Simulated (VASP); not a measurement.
# Nb: single point with LDA

Nb:

```
CELL_PARAMETERS angstrom
-1.62373 1.62373 1.62373
1.62373 -1.62373 1.62373
1.62373 1.62373 -1.62373
ATOMIC_POSITIONS crystal
Nb 0.00000 0.00000 0.00000
```

```json
{"Program": "VASP 6.6.1", "Task": "single point", "Functional": "LDA", "Potentials or basis": "VASP PAW LDA potentials, release 64 (Nb_sv)", "Cutoff": "500 eV", "k mesh": "18 × 18 × 18", "Occupations": "gaussian, width 0.05 eV", "Spin": "no spin polarisation"}
```

```
Pressure               : -0.2 GPa
Band gap on the k mesh : zero (an odd number of electrons rules out a gap without spin polarisation)
```

Levels at points of the mesh, in eV from the Fermi level:
| k point | band 4 | band 5 | band 6 | band 7 | band 8 | band 9 |
| --- | --- | --- | --- | --- | --- | --- |
| (0.00, 0.00, 0.00) | -29.34 | -6.01 | 0.32 | 0.32 | 0.32 | 3.39 |
| (0.50, 0.00, 0.00) | -29.36 | -3.95 | -1.84 | 2.61 | 3.46 | 4.18 |
| (0.50, 0.50, 0.50) | -30.44 | -4.04 | -4.04 | 5.97 | 5.97 | 5.97 |

It took 24 s on 1 thread of Intel(R) Xeon(R) Processor (Emerald Rapids), on a shared host, peak memory 0.16 GiB.
